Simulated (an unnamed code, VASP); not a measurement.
# Two plane-wave programs on CdS

INCAR

```
PREC = Accurate
ENCUT = 520
EDIFF = 1E-7
ISMEAR = 0
SIGMA = 0.01
LREAL = False
LASPH = True
NELM = 80
ALGO = Normal
ISIF = 2
LWAVE = False
LCHARG = False
GGA = PE
NBANDS = 26
```

Contents of KPOINTS:

```
Automatic mesh
0
Gamma
  6 6 4
```

POSCAR

```
CdS
1.0
    4.4085296226      0.0000000000      0.0000000000
   -2.2042648113      3.8178986465      0.0000000000
    0.0000000000      0.0000000000      5.7481182294
Cd S
2 2
Direct
    0.3333333333      0.6666666667      0.2500000000
    0.6666666667      0.3333333333      0.7500000000
    0.6666666667      0.3333333333      0.2500000000
    0.3333333333      0.6666666667      0.7500000000
```

Input for the unnamed code:

```yaml
crystal:
  lattice:
    - [4.4085296226, 0.0, 0.0]
    - [-2.2042648113, 3.8178986465, 0.0]
    - [0.0, 0.0, 5.7481182294]
  atoms:
    - { symbol: Cd, position: [0.3333333333, 0.6666666667, 0.25] }
    - { symbol: Cd, position: [0.6666666667, 0.3333333333, 0.75] }
    - { symbol: S, position: [0.6666666667, 0.3333333333, 0.25] }
    - { symbol: S, position: [0.3333333333, 0.6666666667, 0.75] }
kpoints:
  mp_grid: { grid: [6, 6, 4] }
  band_path:
    path:
      - [0.0, 0.0, 0.0]
      - [0.5, 0.0, 0.0]
      - [0.3333333333, 0.3333333333, 0.0]
      - [0.0, 0.0, 0.5]
      - [0.5, 0.0, 0.5]
      - [0.3333333333, 0.3333333333, 0.5]
    npoints: 1
hamiltonian:
  xc: pbe
scf:
  occupations: { method: fixed }
  n_extra_bands: 5
output:
  forces: true
  stress: true
  eigenvalues: true
```

Alike in both runs: task single point; functional PBE; k mesh 6 × 6 × 4; no spin polarisation.

|  | VASP | unnamed code |
| --- | --- | --- |
| version | VASP 6.6.1 | unnamed code |
| potentials or method | VASP PAW PBE potentials, release 64 (Cd, S) | plane waves, PAW |
| plane-wave cutoff (eV) | 520 | 420 |
| occupations | gaussian, width 0.01 eV | fixed |
| valence electrons in the cell | 36 | 52 |

|  | VASP | unnamed code | unnamed code less VASP |
| --- | --- | --- | --- |
| gap on the k mesh at the Fermi level (eV) | 0.99 | 1.00 | +0.010 |
| pressure (GPa) | 1.8 | 1.4 | -0.36 |
| traceless stress, the component that is largest in VASP (GPa) | -0.08 | 0.02 | +0.093 |

VASP's potentials hold 36 valence electrons a cell and the unnamed code's 52, so a difference there can come from the potentials and not from the codes.

Cost of the runs:

- unnamed code: 2.3 s of wall time on 2 threads of an Arm Neoverse V1, started by `dft run input.yaml --threads 2 --pin off --max-ram 2764MiB --backend cpu --events-out ev --progress --plain --runs-dir out`.

Each time is that of a single run on a host shared with other jobs, which can slow it. A time includes anything else that the run computed. The unnamed code was a development build.
